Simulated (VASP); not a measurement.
Wanted: the native input for a VASP 6.6.1 run.

```yaml
Task: single point
Functional: RPBE
Potentials_or_basis: VASP PAW PBE potentials, release 64 (K_sv)
Cutoff: 400 eV
k_mesh: 1 × 1 × 1
Occupations: fermi-dirac, width 0.01 eV
Spin: collinear spin
Starting_moments: "[1.0] μB"
Dipole_correction: no
Further_INCAR_settings: ALGO = Normal; EDIFF = 1e-06; NBANDS = 14; ISYM = 0
```

The structure of K lies in POSCAR:

```
K
1.0
   14.0000000000      0.0000000000      0.0000000000
    0.0000000000     14.4000000000      0.0000000000
    0.0000000000      0.0000000000     14.8000000000
K
1
Direct
    0.5000000000      0.5000000000      0.5000000000
```

One way to write it, as run:

INCAR

```
PREC     = Accurate       # precision mode
ENCUT    = 400            # plane-wave cutoff, eV
EDIFF    = 1E-6           # SCF threshold, eV
ISMEAR   = -1             # smearing method
SIGMA    = 0.01           # smearing width, eV
LREAL    = F              # projectors in reciprocal space
LASPH    = T              # aspherical terms in the spheres
NELM     = 200            # most SCF steps
ALGO     = Normal         # electronic algorithm
ISIF     = 2              # what is computed and relaxed
LWAVE    = F              # write WAVECAR
LCHARG   = F              # write CHGCAR
ISPIN    = 2              # spin polarisation
MAGMOM   = 1              # initial moments
LORBIT   = 11             # projections on sites
GGA      = RP             # functional
NBANDS   = 14             # bands
ISYM     = 0            
GGA_COMPAT= F
```

KPOINTS

```
Automatic mesh
0
Gamma
  1 1 1
```

Potentials or basis: VASP PAW PBE potentials, release 64 (K_sv).

Launch:

```bash
$ cat potpaw_PBE.64/K_sv/POTCAR > POTCAR
$ mpirun -np 1 vasp_gam > vasp.out
```

Results of the run:

```json
{
  "Pressure": "0.0 GPa",
  "Band gap on the k mesh": "0.82 eV",
  "Net moment": "1.00 μB per cell",
  "Site moments": "K +0.04 μB",
  "Valence electrons inside the program's atomic spheres": "K 7.55"
}
```

Caveat: the PAW data sets were made with another functional, which shifts forces and pressure a little.

Wall time 7 min on 1 thread of Intel Xeon 8481C (shared host), peak memory 1.9 GiB.
